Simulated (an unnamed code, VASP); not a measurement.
**Si: VASP beside the unnamed code**

File INCAR:

```
SYSTEM = Si
ALGO     = Normal         ! electronic algorithm
DIPOL    = 0.5 0.5 0.500
EDIFF    = 1E-7           ! SCF threshold, eV
ENCUT    = 520            ! plane-wave cutoff, eV
GGA      = PE             ! functional
IDIPOL   = 3            
ISIF     = 2              ! what is computed and relaxed
ISMEAR   = 0              ! smearing method
LASPH    = .TRUE.         ! aspherical terms in the spheres
LCHARG   = .FALSE.        ! write CHGCAR
LDIPOL   = .TRUE.       
LREAL    = .FALSE.        ! projectors in reciprocal space
LWAVE    = .FALSE.        ! write WAVECAR
NBANDS   = 11             ! bands
NELM     = 100            ! most SCF steps
PREC     = Accurate       ! precision mode
SIGMA    = 0.1            ! smearing width, eV
```

File KPOINTS:

```
k-points
0
G
  15 15 1
  0 0 0
```

POSCAR

```
Si
1.0
    3.8130000000      0.0000000000      0.0000000000
   -1.9065000000      3.3021548646      0.0000000000
    0.0000000000      0.0000000000     28.0000000000
Si
2
Direct
    0.3333333333      0.6666666667      0.5153035714
    0.6666666667      0.3333333333      0.4846964286
```

Input for the unnamed code:

```yaml
crystal:
  lattice:
    - [3.813, 0.0, 0.0]
    - [-1.9065, 3.3021548646, 0.0]
    - [0.0, 0.0, 28.0]
  atoms:
    - { symbol: Si, position: [0.3333333333, 0.6666666667, 0.5153035714] }
    - { symbol: Si, position: [0.6666666667, 0.3333333333, 0.4846964286] }
  periodic: [true, true, false]
basis:
  ecutwfc: 420
kpoints:
  mp_grid: { grid: [15, 15, 1] }
hamiltonian:
  xc: pbe
  pseudopotentials: { kind: paw, paw: { folder: soft_1 } }
scf:
  occupations: { method: gaussian, width: 0.1 }
output:
  forces: true
  stress: true
  eigenvalues: true
```

Alike in both runs: task single point; functional PBE; k mesh 15 × 15 × 1; occupations gaussian, width 0.1 eV; no spin polarisation.

```csv
,VASP,unnamed code
version,VASP 6.6.1,unnamed code
potentials or method,"VASP PAW PBE potentials, release 64 (Si)","scalar-relativistic, plane waves, PAW"
plane-wave cutoff (eV),520,420
valence electrons in the cell,8,8
```

VASP gave:

| Item | Value |
| --- | --- |
| gap on the k mesh at the Fermi level (eV) | none |
| rms of the force components (eV/Å) | 0.820 |

**Question.** What did the unnamed code give for the same quantities?

**Answer.** gap on the k mesh at the Fermi level (eV): none; rms of the force components (eV/Å): 0.815.

Atom by atom the forces differ by 0.005 eV/Å (rms over components). A gap of «none» marks a metal or a gap that the smearing closes. The functional is the same, so the differences come from potentials, cutoffs and numerics.

Cost of the runs:

- unnamed code: 6.1 s of wall time on 1 thread of an Arm Neoverse V1, started by `dft run input.yaml --threads 1 --pin off --max-ram 3072MiB --backend cpu --events-out ev --progress --plain --runs-dir out`.

Each run was timed once on a shared host, so it is rough. A time includes anything else that the run computed. The unnamed code was a development build. These times show the scale of the cost.
